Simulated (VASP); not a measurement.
A run of VASP 6.6.1 is set up as follows.

File INCAR:

```
ALGO     = Normal         # electronic algorithm
EDIFF    = 1E-6           # SCF threshold, eV
ENCUT    = 600            # plane-wave cutoff, eV
GGA      = PE             # functional
GGA_COMPAT= F            
ISIF     = 2              # what is computed and relaxed
ISMEAR   = 0              # smearing method
LASPH    = T              # aspherical terms in the spheres
LCHARG   = T              # write CHGCAR
LELF     = T              # ELF
LREAL    = F              # projectors in reciprocal space
LVHAR    = T            
LWAVE    = F              # write WAVECAR
NBANDS   = 16             # bands
NELM     = 120            # most SCF steps
PREC     = Accurate       # precision mode
SIGMA    = 0.01           # smearing width, eV
```

File KPOINTS:

```
k-points
0
Gamma
  4 4 4
```

File POSCAR:

```
Mg2SO
1.0
    1.6699627494      0.9641534429      5.4974881941
   -1.6699627494      0.9641534429      5.4974881941
    0.0000000000     -1.9283068857      5.4974881941
O S Mg
1 1 2
Direct
    1.0000000000      0.0000000000      0.0000000000
    0.5000000000      0.5000000000      0.5000000000
    0.2616612352      0.2616612352      0.2616612352
    0.7383387648      0.7383387648      0.7383387648
```

Potentials or basis: VASP PAW PBE potentials, release 64 (O, S, Mg).

Launch:

```sh
$ cat potpaw_PBE.64/O/POTCAR potpaw_PBE.64/S/POTCAR potpaw_PBE.64/Mg/POTCAR > POTCAR
$ mpirun -np 1 vasp_std > vasp.out
```

Question: Predict the largest force.

Answer: 0.014 eV/Å.

Question: Predict the pressure.

Answer: 2.3 GPa.

Question: What does it give for the band gap on the k mesh?

Answer: 0.95 eV.

Forces in eV/Å, atoms in the order of the input:
```
O    0.000  0.000  0.000
S    0.000  0.000  0.000
Mg   0.000  0.000 -0.014
Mg   0.000  0.000  0.014
```

Caveat: the k points lie up to 0.55 Å⁻¹ apart.

Time and hardware: the PBE single point behind this (4 atoms in its input) took 57 s of wall time on one MPI rank of Intel Xeon 8259CL. The host was shared with other jobs.
